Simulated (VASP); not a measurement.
# Au (P4/mmm) in VASP: relaxation of cell and atoms with PBE

Aim: the relaxation of cell and atoms of Au with PBE.

Everything below comes from runs of VASP 6.6.1. Logs are shortened: lines on timing, memory, paths and dates and some standing lists are left out, and cuts for length are marked.

## Step 1: The cell of the first run

The structure is tetragonal, space group P4/mmm (No. 123). Conventional cell: a = 5.211 Å, b = 5.211 Å, c = 2.855 Å, α = 90.00°, β = 90.00°, γ = 90.00°. Within 3.8 Å of Au (site symmetry 4/mmm) lie 2 Au at 2.86 Å.

## Step 2: Relaxation of cell and atoms, PBE (atoms taken out)

Input file INCAR:

```
SYSTEM = Au
  PREC = Accurate
  ENCUT = 600
  EDIFF = 1E-7
  ISMEAR = 0
  SIGMA = 0.1
  LREAL = .FALSE.
  LASPH = .TRUE.
  NELM = 80
  ALGO = Normal
  ISIF = 3
  LWAVE = .FALSE.
  LCHARG = .FALSE.
  GGA = PE
  IBRION = 2
  NSW = 90
  EDIFFG = -0.0325
```

Input file KPOINTS:

```
regular mesh
0
G
  4 4 4
  0 0 0
```

Input file POSCAR:

```
Au
1.0
   -3.6846528282      3.6846528282      2.8552074217
    3.6846528282     -3.6846528282      2.8552074217
    3.6846528282      3.6846528282     -2.8552074217
Au
2
Direct
    0.2500000000      0.2500000000      0.0000000000
    0.7500000000      0.7500000000      0.0000000000
```

Potentials or basis: VASP PAW PBE potentials, release 64 (Au).

The run is started by

```bash
$ cat potpaw_PBE.64/Au/POTCAR > POTCAR
$ mpirun -np 1 vasp_std > vasp.out
```

OUTCAR:

```text
SYSTEM = Au
   PREC = Accurate
   ENCUT = 600
   EDIFF = 1E-7
   ISMEAR = 0
   LREAL = .FALSE.
   LASPH = .TRUE.
   NELM = 80
   ISIF = 3
   GGA = PE
   IBRION = 2
   NSW = 90
   EDIFFG = -0.0325

 ion  position               nearest neighbor table
   1  0.250  0.250  0.000-   2 2.86   2 2.86
   2  0.750  0.750  0.000-   1 2.86   1 2.86

  LATTYP: Found a body centered tetragonal cell.
 ALAT       =     7.3693056564
 C/A-ratio  =     0.7748918432

  Lattice vectors:

 A1 = (  -3.6846528282,   3.6846528282,   2.8552074217)
 A2 = (   3.6846528282,  -3.6846528282,   2.8552074217)
 A3 = (   3.6846528282,   3.6846528282,  -2.8552074217)

Analysis of symmetry for initial positions (statically):
=====================================================================
 Subroutine PRICEL returns following result:

  LATTYP: Found a simple tetragonal cell.
 ALAT       =     5.2108860023
 C/A-ratio  =     0.5479312770

  Lattice vectors:

 A1 = (   3.6846528282,  -3.6846528282,   0.0000000000)
 A2 = (   3.6846528282,   3.6846528282,   0.0000000000)
 A3 = (   0.0000000000,   0.0000000000,   2.8552074217)

   2 primitive cells build up your supercell.

 Routine SETGRP: Setting up the symmetry group for a
 body centered tetragonal supercell.

 Subroutine GETGRP returns: Found 16 space group operations
 (whereof 16 operations were pure point group operations)
 out of a pool of 16 trial point group operations.

The static configuration has the point symmetry D_4h.

Analysis of symmetry for dynamics (positions and initial velocities):
=====================================================================
 Subroutine PRICEL returns following result:

  LATTYP: Found a simple tetragonal cell.
 ALAT       =     5.2108860023
 C/A-ratio  =     0.5479312770

  Lattice vectors:

 A1 = (   3.6846528282,  -3.6846528282,   0.0000000000)
 A2 = (   3.6846528282,   3.6846528282,   0.0000000000)
 A3 = (   0.0000000000,   0.0000000000,   2.8552074217)

   2 primitive cells build up your supercell.

 Routine SETGRP: Setting up the symmetry group for a
 body centered tetragonal supercell.

 Subroutine GETGRP returns: Found 16 space group operations
 (whereof 16 operations were pure point group operations)
 out of a pool of 16 trial point group operations.

The dynamic configuration has the point symmetry D_4h.

 Subroutine INISYM returns: Found 16 space group operations
 (whereof 16 operations are pure point group operations),
 and found     2 'primitive' translations

----------------------------------------------------------------------------------------

                                     Primitive cell

  volume of cell :      77.5284

  direct lattice vectors                    reciprocal lattice vectors
     3.684652828 -3.684652828  0.000000000     0.135697995 -0.135697995  0.000000000
     3.684652828  3.684652828  0.000000000     0.135697995  0.135697995  0.000000000
     0.000000000  0.000000000  2.855207422     0.000000000  0.000000000  0.350237252

  length of vectors
     5.210886002  5.210886002  2.855207422     0.191905945  0.191905945  0.350237252

  position of ions in fractional coordinates (direct lattice)
     0.000000000  0.000000000  0.500000000

  ion indices of the primitive-cell ions
   primitive index   ion index
                 1           1

----------------------------------------------------------------------------------------

 KPOINTS: regular mesh

Automatic generation of k-mesh.
 Grid dimensions read from file:
 generate k-points for:    4    4    4

 Generating k-lattice:

  Cartesian coordinates                     Fractional coordinates (reciprocal lattice)
     0.000000000  0.033924499  0.043779656     0.250000000  0.000000000  0.000000000
     0.033924499  0.000000000  0.043779656     0.000000000  0.250000000  0.000000000
     0.033924499  0.033924499  0.000000000     0.000000000  0.000000000  0.250000000

  Length of vectors
     0.055385286  0.055385286  0.047976486

  Shift w.r.t. Gamma in fractional coordinates (k-lattice)
     0.000000000  0.000000000  0.000000000

 Subroutine IBZKPT returns following result:
 ===========================================

 Found     13 irreducible k-points:

 Following reciprocal coordinates:
            Coordinates               Weight
  0.000000  0.000000  0.000000      1.000000
  0.250000  0.000000  0.000000      8.000000
  0.500000  0.000000  0.000000      4.000000
  0.250000  0.250000  0.000000      8.000000
  0.500000  0.250000  0.000000     16.000000
 -0.250000  0.250000  0.000000      4.000000
  0.500000  0.500000  0.000000      2.000000
  0.250000  0.250000  0.250000      2.000000
 -0.250000  0.250000  0.250000      4.000000
  0.500000  0.500000  0.250000      4.000000
 -0.250000  0.500000  0.250000      8.000000
 -0.250000 -0.250000  0.250000      2.000000
  0.500000  0.500000  0.500000      1.000000
   k-points           NKPTS =     13   k-points in BZ     NKDIM =     13   number of bands    NBANDS=     15
   number of dos      NEDOS =    301   number of ions     NIONS =      2
   total plane-waves  NPLWV = 110592
   dimension x,y,z NGX =    48 NGY =   48 NGZ =   48
   dimension x,y,z NGXF=    96 NGYF=   96 NGZF=   96
   ions per type =               2
   NGX,Y,Z   is equivalent  to a cutoff of  13.43, 13.43, 13.43 a.u.
   NGXF,Y,Z  is equivalent  to a cutoff of  26.86, 26.86, 26.86 a.u.
 SYSTEM =  Au
   PREC   = accura    normal or accurate (medium, high low for compatibility)
   ISTART =      0    job   : 0-new  1-cont  2-samecut
   ICHARG =      2    charge: 1-file 2-atom 10-const
   ISPIN  =      1    spin polarized calculation?
   LNONCOLLINEAR =      F non collinear calculations
   LSORBIT =      F    spin-orbit coupling
   LASPH  =      T    aspherical Exc in radial PAW
   ENCUT  =  600.0 eV  44.10 Ry    6.64 a.u.  11.87 11.87 11.87*2*pi/ulx,y,z
   NELM   =     80;   NELMIN=  2; NELMDL= -5     # of ELM steps
   EDIFF  = 0.1E-06   stopping-criterion for ELM
   LREAL  =      F    real-space projection
   EDIFFG = -.3E-01   stopping-criterion for IOM
   NSW    =     90    number of steps for IOM
   IBRION =      2    ionic relax: 0-MD 1-quasi-New 2-CG
   NFREE  =      1    steps in history (QN), initial steepest desc. (CG)
   ISIF   =      3    stress and relaxation
   ISYM   =      2    0-nonsym 1-usesym 2-fastsym
   POTIM  = 0.5000    time-step for ionic-motion
   TEBEG  =    0.0;   TEEND  =   0.0 temperature during run
   PSTRESS=    0.0 pullay stress
   NELECT =      22.0000    total number of electrons
   NUPDOWN=      -1.0000    fix difference up-down
   EMIN   =  10.00;   EMAX   =-10.00  energy-range for DOS
   EFERMI =   0.00;   METHOD = LEGACY
   ISMEAR =     0;   SIGMA  =   0.10  broadening in eV -4-tet -1-fermi 0-gaus
   EFERMI_NEDOS =   21; number of points for ismear=-14 and -15
   IALGO  =     38    algorithm
   IMIX   =      4    mixing-type and parameters
     AMIX     =   0.40;   BMIX     =  1.00
     AMIX_MAG =   1.60;   BMIX_MAG =  1.00
  volume/ion in A,a.u.               =      77.53       523.19
  Fermi-wavevector in a.u.,A,eV,Ry     =   0.853858  1.613557  9.919638  0.729073
  Thomas-Fermi vector in A             =   1.970365
   LORBIT       =      0    0 simple, 1 ext, 2 COOP (PROOUT), +10 PAW based schemes
   GGA     = PE    functional components
   LHFCALC =     F    Hartree Fock is set to
   AEXX    =    0.0000 exact exchange contribution
   IVDW    =     0    specifies the selected vdW correction
   LEPSILON=     F    determine dielectric tensor
   LRPA    =     F    only Hartree local field effects (RPA)
 conjugate gradient relaxation of ions
 non-spin polarized calculation
 Gauss-broadening in eV      SIGMA  =   0.10
  energy-cutoff  :      600.00
  volume of cell :      155.06
 maximum number of plane-waves:      5196
   NGX = 23   NGY = 23   NGZ = 23

--------------------------------------- Ionic step        1  -------------------------------------------

 number of electron      22.0000000 magnetization

 Free energy of the ion-electron system (eV)
  ---------------------------------------------------
  ext. energy  EPLUGINS =         0.00000000
  ---------------------------------------------------
  free energy    TOTEN  =        -3.15524728 eV

  energy without entropy =       -3.14287883  energy(sigma->0) =       -3.14906305

------------------------ aborting loop because EDIFF is reached ----------------------------------------

  FORCE on cell =-STRESS in cart. coord.  units (eV):
  Direction    XX          YY          ZZ          XY          YZ          ZX
  --------------------------------------------------------------------------------------
  -------------------------------------------------------------------------------------
  Total       -0.2718994     -0.2718994     -5.8397291      0.0000000     -0.0000000      0.0000000
  in kB       -2.8094935     -2.8094935    -60.3409963      0.0000000     -0.0000000      0.0000000
  external PRESSURE =     -21.9866611 kB  Pullay stress =       0.0000000 kB
[... 800 lines left out ...]
 k-point    13 :       0.5000    0.5000    0.5000
  band No.  band energies     occupation
      1      -1.2602      2.00000
      2      -0.1358      2.00000
      3       0.1486      2.00000
      4       0.2780      2.00000
      5       0.7474      2.00000
      6       0.7474      2.00000
      7       2.1806      2.00000
      8       2.1806      2.00000
      9       2.3255      2.00000
     10       2.7320      2.00000
     11       4.8083      0.00000
     12       7.0328      0.00000
     13       7.0328      0.00000
     14       7.0495      0.00000
     15       7.0889      0.00000

[... ionic steps 4 to 23 ...]

--------------------------------------- Ionic step       24  -------------------------------------------

 number of electron      22.0000000 magnetization

------------------------ aborting loop because EDIFF is reached ----------------------------------------

  FORCE on cell =-STRESS in cart. coord.  units (eV):
  Direction    XX          YY          ZZ          XY          YZ          ZX
  --------------------------------------------------------------------------------------
  -------------------------------------------------------------------------------------
  Total       -0.1933829     -0.1933829     -0.0371979      0.0000000     -0.0000000      0.0000000
  in kB       -7.4423821     -7.4423821     -1.4315699      0.0000000     -0.0000000      0.0000000
  external PRESSURE =      -5.4387780 kB  Pullay stress =       0.0000000 kB
[... 57 lines left out ...]
  energy  without entropy=       -6.0729207693  energy(sigma->0) =       -6.07673651

--------------------------------------- Ionic step       26  -------------------------------------------

 number of electron      22.0000000 magnetization

 Free energy of the ion-electron system (eV)
  ---------------------------------------------------
  ext. energy  EPLUGINS =         0.00000000
  ---------------------------------------------------
  free energy    TOTEN  =        -6.09365079 eV

  energy without entropy =       -6.08552034  energy(sigma->0) =       -6.08958556

 E-fermi :   6.8960     XC(G=0): -11.4398

 val. band max:        6.1101324316   @ k =   0.0000   0.0000   0.0000
 cond. band min:       6.9931119571   @ k =  -0.2500   0.5000   0.2500
 fundamental gap:      0.8829795255
 Fermi energy:         6.8959919078

 k-point     1 :       0.0000    0.0000    0.0000
  band No.  band energies     occupation
      1      -1.4658      2.00000
      2       0.6948      2.00000
      3       0.6960      2.00000
      4       1.4236      2.00000
      5       1.4236      2.00000
      6       1.4254      2.00000
      7       4.8740      2.00000
      8       4.8749      2.00000
      9       4.8749      2.00000
     10       6.1084      2.00000
     11       6.1101      2.00000
     12      14.7215      0.00000
[... 246 lines left out ...]
  FREE ENERGIE OF THE ION-ELECTRON SYSTEM (eV)
  ---------------------------------------------------
  free  energy   TOTEN  =        -6.0936507895 eV

  energy  without entropy=       -6.0855203356  energy(sigma->0) =       -6.08958556

 reached required accuracy - stopping structural energy minimisation
```

Run time: 19 min. Hardware: 1 thread of Intel Xeon 8259CL, shared host; peak memory 0.39 GiB.

What came out:

- Free energy: -6.0937 eV
- Relaxed volume: 20.71 Å³/atom
- Relaxed cell: a = 3.884 Å, b = 3.884 Å, c = 3.884 Å, α = 119.99°, β = 119.99°, γ = 90.01°
- Space group after relaxing (to 0.1 Å): Pm-3m (No. 221)
- Pressure after relaxing: 0.0 GPa
- Band gap on the k mesh: zero (bands 11 and 12 overlap by 3.56 eV)

Final structure:
```
Au
1.0
    -1.94204    1.94204    2.74590
     1.94204   -1.94204    2.74590
     1.94204    1.94204   -2.74590
Au
2
Cartesian
  0.0000 0.0000 1.3729
  0.0000 0.0000 4.1188
```

Levels at points of the mesh, in eV from the Fermi level:
```tsv
k point	band 9	band 10	band 11	band 12	band 13	band 14
(0.00, 0.00, 0.00)	-2.02	-0.79	-0.79	7.83	7.83	7.83
(0.50, 0.00, 0.00)	-3.52	-3.52	-2.30	-2.30	10.42	10.42
(0.50, 0.50, 0.00)	-1.89	-1.03	-0.88	1.46	3.25	3.25
(0.50, 0.50, 0.50)	-1.89	-1.02	-0.88	1.47	3.25	3.25
```

Caveat: the cell differs from its parent crystal (atoms taken out); the volume moved by over 15 % at a fixed basis, so the end points are rough; spin-orbit coupling is left out, which moves the levels of the heavy elements.
